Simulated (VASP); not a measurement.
# TiSi (P1) in VASP: notebook

Runs on TiSi. Level: PBEsol. Tasks: single point.

All numbers are computed with VASP 6.6.1; they aren't measurements. Logs are shortened: lines on timing, memory, paths and dates and some standing lists are left out, and cuts for length are marked.

## Step 1: The cell of the first run

The typed cell holds 2 atoms: a = 2.790 Å, b = 2.790 Å, c = 3.804 Å, α = 90.00°, β = 90.00°, γ = 98.76°.

## Step 2: Single point, PBEsol (all Si atoms moved -0.300 Å, as atom 2 along Cartesian [1 1 1])

Contents of INCAR:

```
SYSTEM = TiSi
PREC = Accurate ; ENCUT = 500
EDIFF = 1E-6 ; ISMEAR = 0
SIGMA = 0.15 ; LREAL = .FALSE.
LASPH = .TRUE. ; NELM = 120
ALGO = Normal ; ISIF = 2
LWAVE = .FALSE. ; LCHARG = .FALSE.
GGA = PS ; NBANDS = 15
GGA_COMPAT = .FALSE.
```

Contents of KPOINTS:

```
Automatic mesh
0
G
  18 18 12
  0 0 0
```

Contents of POSCAR:

```
TiSi
1.0
    1.8161780000     -2.1176240000      0.0000000000
    1.8161780000      2.1176240000      0.0000000000
    0.0000000000      0.0000000000      3.8039340000
Ti Si
1 1
Direct
    0.5000000000      0.5000000000      0.0000000000
   -0.0067878603     -0.0885800391      0.4544668544
```

Potentials or basis: VASP PAW PBE potentials, release 64 (Ti_sv, Si).

The run is started by

```console
cat potpaw_PBE.64/Ti_sv/POTCAR potpaw_PBE.64/Si/POTCAR > POTCAR
mpirun -np 1 vasp_std > vasp.out
```

OUTCAR:

```text
SYSTEM = TiSi
   PREC = Accurate
   ENCUT = 500
   EDIFF = 1E-6
   ISMEAR = 0
   LREAL = .FALSE.
   LASPH = .TRUE.
   NELM = 120
   ISIF = 2
   GGA = PS

 ion  position               nearest neighbor table
   1  0.500  0.500  0.000-   2 2.39   2 2.61   2 2.64   2 2.65   2 2.85   2 2.88   2 2.88
   2  0.993  0.911  0.454-   1 2.39   1 2.61   1 2.64   1 2.65   1 2.85   1 2.88   1 2.88

  LATTYP: Found a base centered orthorhombic cell.
 ALAT       =     3.6323560000
 B/A-ratio  =     1.1659782246
 C/A-ratio  =     1.0472360088

  Lattice vectors:

 A1 = (   1.8161780000,  -2.1176240000,   0.0000000000)
 A2 = (   1.8161780000,   2.1176240000,   0.0000000000)
 A3 = (   0.0000000000,   0.0000000000,   3.8039340000)

Analysis of symmetry for initial positions (statically):
=====================================================================
 Subroutine PRICEL returns:
 Original cell was already a primitive cell.

 Routine SETGRP: Setting up the symmetry group for a
 base centered orthorhombic supercell.

 Subroutine GETGRP returns: Found  1 space group operations
 (whereof  1 operations were pure point group operations)
 out of a pool of  8 trial point group operations.

The static configuration has the point symmetry C_1 .

Analysis of symmetry for dynamics (positions and initial velocities):
=====================================================================
 Subroutine PRICEL returns:
 Original cell was already a primitive cell.

 Routine SETGRP: Setting up the symmetry group for a
 base centered orthorhombic supercell.

 Subroutine GETGRP returns: Found  1 space group operations
 (whereof  1 operations were pure point group operations)
 out of a pool of  8 trial point group operations.

The dynamic configuration has the point symmetry C_1 .

 Subroutine INISYM returns: Found  1 space group operations
 (whereof  1 operations are pure point group operations),
 and found     1 'primitive' translations

----------------------------------------------------------------------------------------

                                     Primitive cell

  volume of cell :      29.2597

  direct lattice vectors                    reciprocal lattice vectors
     1.816178000 -2.117624000  0.000000000     0.275303412 -0.236113682  0.000000000
     1.816178000  2.117624000  0.000000000     0.275303412  0.236113682  0.000000000
     0.000000000  0.000000000  3.803934000     0.000000000  0.000000000  0.262885739

  length of vectors
     2.789773097  2.789773097  3.803934000     0.362686696  0.362686696  0.262885739

  position of ions in fractional coordinates (direct lattice)
     0.500000000  0.500000000  0.000000000
[... 92 lines left out ...]
   EFERMI =   0.00;   METHOD = LEGACY
   ISMEAR =     0;   SIGMA  =   0.15  broadening in eV -4-tet -1-fermi 0-gaus
   EFERMI_NEDOS =   21; number of points for ismear=-14 and -15
   IALGO  =     38    algorithm
   IMIX   =      4    mixing-type and parameters
     AMIX     =   0.40;   BMIX     =  1.00
     AMIX_MAG =   1.60;   BMIX_MAG =  1.00
  volume/ion in A,a.u.               =      14.63        98.73
  Fermi-wavevector in a.u.,A,eV,Ry     =   1.338725  2.529824 24.384157  1.792185
  Thomas-Fermi vector in A             =   2.467173
   LORBIT       =      0    0 simple, 1 ext, 2 COOP (PROOUT), +10 PAW based schemes
   GGA     = PS    functional components
   LHFCALC =     F    Hartree Fock is set to
   AEXX    =    0.0000 exact exchange contribution
   IVDW    =     0    specifies the selected vdW correction
   LEPSILON=     F    determine dielectric tensor
   LRPA    =     F    only Hartree local field effects (RPA)
 non-spin polarized calculation
 Gauss-broadening in eV      SIGMA  =   0.15
  energy-cutoff  :      500.00
  volume of cell :       29.26
 maximum number of plane-waves:       762
   NGX = 11   NGY = 11   NGZ = 13

 number of electron      16.0000007 magnetization

 Free energy of the ion-electron system (eV)
  ---------------------------------------------------
  ext. energy  EPLUGINS =         0.00000000
  ---------------------------------------------------
  free energy    TOTEN  =       -15.08326648 eV

  energy without entropy =      -15.07196765  energy(sigma->0) =      -15.07761707

 E-fermi :   9.9814     XC(G=0): -11.8119

 val. band max:        9.9792587863   @ k =   0.1667   0.2222   0.5000
 cond. band min:       9.9816038499   @ k =  -0.0000   0.1111  -0.3333
 fundamental gap:      0.0023450636
 Fermi energy:         9.9814309223

 k-point     1 :       0.0000    0.0000    0.0000
  band No.  band energies     occupation
      1     -46.4501      2.00000
      2     -22.9649      2.00000
      3     -22.5555      2.00000
      4     -22.4438      2.00000
      5      -1.6681      2.00000
      6       7.3093      2.00000
      7       8.6495      2.00000
      8       8.8008      2.00000
      9      11.6025      0.00000
     10      12.2796      0.00000
     11      12.8597      0.00000
     12      15.3096      0.00000
     13      15.9764      0.00000
     14      16.6518      0.00000
[... 401 lines left out ...]
      2     -22.9441      2.00000
      3     -22.6617      2.00000
      4     -22.4940      2.00000
      5      -1.0014      2.00000
      6       7.5629      2.00000
      7       8.3790      2.00000
      8       8.5436      2.00000
      9      11.9232      0.00000
     10      12.2914      0.00000
     11      12.6031      0.00000
     12      13.3364      0.00000
     13      15.2567      0.00000
     14      16.4675      0.00000
     15      21.1116      0.00000

 [... further k-points ...]

------------------------ aborting loop because EDIFF is reached ----------------------------------------

  FORCE on cell =-STRESS in cart. coord.  units (eV):
  Direction    XX          YY          ZZ          XY          YZ          ZX
  --------------------------------------------------------------------------------------
  -------------------------------------------------------------------------------------
  Total       -0.0403687     -0.4102655      0.4671688     -0.0691782      0.4001011      0.8602943
  in kB       -2.2104740    -22.4649419     25.5808061     -3.7879970     21.9083711     47.1072096
  external PRESSURE =       0.3017968 kB  Pullay stress =       0.0000000 kB

 VOLUME and BASIS-vectors are now :
 -----------------------------------------------------------------------------
  energy-cutoff  :      500.00
  volume of cell :       29.26
      direct lattice vectors                 reciprocal lattice vectors
     1.816178000 -2.117624000  0.000000000     0.275303412 -0.236113682  0.000000000
     1.816178000  2.117624000  0.000000000     0.275303412  0.236113682  0.000000000
     0.000000000  0.000000000  3.803934000     0.000000000  0.000000000  0.262885739

 POSITION                                       TOTAL-FORCE (eV/Angst)
 -----------------------------------------------------------------------------------
      1.81618      0.00000      0.00000        -1.153491     -0.209022     -1.569892
      3.45915     -0.17321      1.72876         1.153491      0.209022      1.569892
 -----------------------------------------------------------------------------------
    total drift:                                0.000084      0.000045     -0.000309

  FREE ENERGIE OF THE ION-ELECTRON SYSTEM (eV)
  ---------------------------------------------------
  free  energy   TOTEN  =       -15.0832664832 eV

  energy  without entropy=      -15.0719676520  energy(sigma->0) =      -15.07761707
```

stdout:

```text
POSCAR found type information on POSCAR TiSi
 POSCAR found :  2 types and       2 ions
 scaLAPACK will be used
 -----------------------------------------------------------------------------
|                                                                             |
|                                                                             |
|     You enforced a specific xc type in the INCAR file but a different       |
|     I HOPE YOU KNOW WHAT YOU ARE DOING!                                     |
|                                                                             |
 -----------------------------------------------------------------------------

 LDA part: xc-table for (Slater+PW92), standard interpolation
 POSCAR, INCAR and KPOINTS ok, starting setup
 FFT: planning ... GRIDC
 FFT: planning ... GRID_SOFT
 FFT: planning ... GRID
 WAVECAR not read
 entering main loop
```

It took 7.2 min on 1 thread of AMD EPYC 9755, shared host; peak memory 0.78 GiB.

What came out:

* Free energy: -15.0833 eV
* Pressure: 0.0 GPa
* Largest force: 1.959 eV/Å
* Band gap on the k mesh: zero (bands 8 and 9 overlap by 1.35 eV)

Forces in eV/Å, atoms in the order of the input:
```
Ti  -1.153 -0.209 -1.570
Si   1.153  0.209  1.570
```

Stress tensor (GPa, compression positive):
```
-0.22 -0.38  4.71
-0.38 -2.25  2.19
 4.71  2.19  2.56
```

Caveat: the cell differs from its parent crystal (all Si atoms moved -0.300 Å, as atom 2 along Cartesian [1 1 1]); the PAW data sets were made with another functional, which shifts forces and pressure a little.

## Step 3: Single point, PBEsol (all Si atoms moved +0.225 Å, as atom 2 along Cartesian [1 1 1])

Contents of INCAR:

```
SYSTEM = TiSi
PREC     = Accurate       ! precision mode
ENCUT    = 500            ! plane-wave cutoff, eV
EDIFF    = 1E-6           ! SCF threshold, eV
ISMEAR   = 0              ! smearing method
SIGMA    = 0.15           ! smearing width, eV
LREAL    = .False.        ! projectors in reciprocal space
LASPH    = .True.         ! aspherical terms in the spheres
NELM     = 120            ! most SCF steps
ALGO     = Normal         ! electronic algorithm
ISIF     = 2              ! what is computed and relaxed
LWAVE    = .False.        ! write WAVECAR
LCHARG   = .False.        ! write CHGCAR
GGA      = PS             ! functional
NBANDS   = 15             ! bands
GGA_COMPAT= .False.
```

Contents of KPOINTS:

```
Automatic mesh
0
Gamma
  18 18 12
  0 0 0
```

POSCAR: that of step 2 with these lines changed.

```diff
@@ -9,2 +9,2 @@
     0.5000000000      0.5000000000      0.0000000000
-   -0.0067878603     -0.0885800391      0.4544668544
+    0.0050908952      0.0664350293      0.5341498592
```

Potentials or basis: VASP PAW PBE potentials, release 64 (Ti_sv, Si).

The run is started by

```console
cat potpaw_PBE.64/Ti_sv/POTCAR potpaw_PBE.64/Si/POTCAR > POTCAR
mpirun -np 1 vasp_std > vasp.out
```

It took 6.8 min on 1 thread of AMD EPYC 9755, shared host; peak memory 0.78 GiB.

The run converged. Its results:

- Free energy: -15.1911 eV
- Pressure: -1.9 GPa
- Largest force: 1.386 eV/Å
- Band gap on the k mesh: zero (bands 8 and 9 overlap by 1.39 eV)

Forces on the atoms (eV/Å):
```
Ti   0.828  0.138  1.103
Si  -0.828 -0.138 -1.103
```

Stress tensor (GPa, compression positive):
```
-2.02 -0.17  2.64
-0.17 -3.31  1.26
 2.64  1.26 -0.31
```

Levels at points of the mesh, in eV from the Fermi level:
| k point | band 6 | band 7 | band 8 | band 9 | band 10 | band 11 |
| --- | --- | --- | --- | --- | --- | --- |
| (0.00, 0.00, 0.00) | -2.58 | -1.45 | -1.15 | 1.64 | 2.31 | 2.88 |
| (0.50, 0.00, 0.00) | -6.30 | -2.83 | -0.86 | 1.63 | 2.29 | 4.27 |
| (0.00, 0.50, 0.00) | -6.26 | -2.75 | -0.88 | 1.62 | 2.28 | 4.27 |
| (0.50, 0.50, 0.00) | -3.78 | -1.88 | -1.02 | -0.85 | -0.15 | 2.67 |
| (0.00, 0.00, 0.50) | -6.45 | -0.86 | 0.54 | 0.64 | 1.66 | 2.96 |
| (0.50, 0.00, 0.50) | -4.77 | -2.57 | -1.68 | 1.39 | 1.80 | 1.86 |
| (0.00, 0.50, 0.50) | -4.79 | -2.63 | -1.64 | 1.38 | 1.75 | 1.83 |
| (0.50, 0.50, 0.50) | -3.99 | -3.42 | -2.77 | 1.99 | 2.55 | 2.64 |

Caveat: the cell differs from its parent crystal (all Si atoms moved +0.225 Å, as atom 2 along Cartesian [1 1 1]); the PAW data sets were made with another functional, which shifts forces and pressure a little.
